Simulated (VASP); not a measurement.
Write the native input for VASP 6.6.1 that does the following.

| Item | Value |
| --- | --- |
| Task | single point |
| Functional | PBE |
| Potentials or basis | VASP PAW PBE potentials, release 64 (Ti_sv, C) |
| Cutoff | 600 eV |
| k mesh | 12 × 12 × 12 |
| Occupations | gaussian, width 0.1 eV |
| Spin | no spin polarisation |
| Dipole correction | no |
| Further INCAR settings | ALGO = Normal; EDIFF = 1e-06; NBANDS = 15 |

The structure of TiC lies in POSCAR:

```
TiC
1.0
    3.0637370533      0.0000000000      0.0000000000
    1.5318685266      2.6532741186      0.0000000000
    1.5318685266      0.8844247062      2.5015308288
Ti C
1 1
Direct
    0.0000000000      0.0000000000      0.0000000000
    0.5000000000      0.5000000000      0.5000000000
```

One way to write it, as run:

INCAR

```
SYSTEM = TiC
PREC     = Accurate       ! precision mode
ENCUT    = 600            ! plane-wave cutoff, eV
EDIFF    = 1E-6           ! SCF threshold, eV
ISMEAR   = 0              ! smearing method
SIGMA    = 0.1            ! smearing width, eV
LREAL    = .False.        ! projectors in reciprocal space
LASPH    = .True.         ! aspherical terms in the spheres
NELM     = 120            ! most SCF steps
ALGO     = Normal         ! electronic algorithm
ISIF     = 2              ! what is computed and relaxed
LWAVE    = .False.        ! write WAVECAR
LCHARG   = .False.        ! write CHGCAR
GGA      = PE             ! functional
NBANDS   = 15             ! bands
GGA_COMPAT= .False.
```

KPOINTS

```
regular mesh
0
Gamma
  12 12 12
  0 0 0
```

Potentials or basis: VASP PAW PBE potentials, release 64 (Ti_sv, C).

Run with:

```bash
$ cat potpaw_PBE.64/Ti_sv/POTCAR potpaw_PBE.64/C/POTCAR > POTCAR
$ mpirun -np 1 vasp_std > vasp.out
```

Results of the run:

```json
{
 "Pressure": "0.1 GPa",
 "Band gap on the k mesh": "zero (bands 8 and 9 overlap by 1.10 eV)"
}
```

It took 22 s on 1 thread of Intel Xeon 8481C (shared host), peak memory 0.16 GiB.
